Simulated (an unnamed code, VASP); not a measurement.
## Two plane-wave programs on SiO2

```
CELL_PARAMETERS angstrom
5.07972 0.00000 0.00000
-2.53986 4.39916 0.00000
0.00000 0.00000 5.55901
ATOMIC_POSITIONS crystal
Si 0.51781 0.00000 0.00000
Si 0.48219 0.48219 0.33333
Si 0.00000 0.51781 0.66667
O 0.41546 0.16958 0.19785
O 0.16958 0.41546 0.46882
O 0.83042 0.24588 0.86452
O 0.58454 0.75412 0.13548
O 0.75412 0.58454 0.53118
O 0.24588 0.83042 0.80215
```

Change from the starting cell: mode 1 (-64.3 1/cm) frozen in, largest displacement -0.260 Å.

Alike in both runs: task single point; functional PBEsol; k mesh 6 × 6 × 4; occupations gaussian, width 0.05 eV; no spin polarisation.

|  | VASP | unnamed code |
| --- | --- | --- |
| version | VASP 6.6.1 | unnamed code |
| potentials or method | VASP PAW PBE potentials, release 64 (Si, O), cutoff 600 eV | scalar-relativistic, plane waves, PAW |
| valence electrons in the cell | 48 | 48 |

The unnamed code gave:

* gap on the k mesh at the Fermi level (eV): 5.45
* least direct gap on the mesh (eV): 5.81
* pressure (GPa): -5.0
* rms of the force components (eV/Å): 0.099

**Question.** Which values does VASP return?

**Answer.** gap on the k mesh at the Fermi level (eV): 5.45; least direct gap on the mesh (eV): 5.81; pressure (GPa): -4.7; rms of the force components (eV/Å): 0.096.

VASP's potentials were made for PBE, not for PBEsol. Atom by atom the forces differ by 0.005 eV/Å (rms over components). With one functional, cell and mesh, what is left measures potentials, basis and numerics.

Cost of the runs:

- unnamed code: 4.8 s of wall time on 2 threads of an Arm Neoverse V1, started by `dft run input.yaml --threads 2 --pin off --max-ram 5120MiB --backend cpu --events-out ev --progress --plain --runs-dir out`.

Each run was timed once on a host shared with other jobs, which can slow it. A run may also have computed things that aren't shown. The unnamed code was a development build. These times show the scale of the cost.
